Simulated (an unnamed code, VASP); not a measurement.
## LiC3: VASP beside the unnamed code

```
Li C
1.0
     4.25395    0.00000    0.00000
    -2.12697    3.68403    0.00000
     0.00000    0.00000    2.48095
Li C
2 6
Direct
  0.33333 0.66667 0.50000
  0.66667 0.33333 0.50000
  0.33333 0.33333 0.00000
  0.00000 0.66667 0.00000
  0.66667 0.00000 0.00000
  0.00000 0.33333 0.00000
  0.66667 0.66667 0.00000
  0.33333 0.00000 0.00000
```

Alike in both runs: task relaxation of cell and atoms; functional PBE; k mesh 6 × 6 × 8; occupations gaussian, width 0.1 eV; no spin polarisation.

|  | VASP | unnamed code |
| --- | --- | --- |
| version | VASP 6.6.1 | unnamed code |
| potentials or method | VASP PAW PBE potentials, release 64 (Li_sv, C_h), cutoff 1300 eV | scalar-relativistic, plane waves, PAW |
| valence electrons in the cell | 30 | 30 |

```tsv
	VASP	unnamed code	unnamed code less VASP
gap on the k mesh at the Fermi level, each at its own relaxed structure (eV)	none	none	-
relaxed volume (Å³/atom)	7.37	7.49	+0.116
relaxed length of the cell vector where the two differ most in proportion (Å)	3.523	3.578	+0.0557
```

A gap of «none» marks a metal or a gap that the smearing closes.

Noted on VASP's run: the volume moved by over 15 %.

Run times:

- unnamed code: 39 s of wall time on 1 thread of an Arm Neoverse V2, started by `dft run input.yaml --threads 1 --pin off --max-ram 2048MiB --backend cpu --events-out ev --progress --plain --runs-dir out`.

Each run was timed once on a host shared with other jobs, which can slow it. The unnamed code's time covers its whole relaxation, of 15 steps. The unnamed code was a development build.
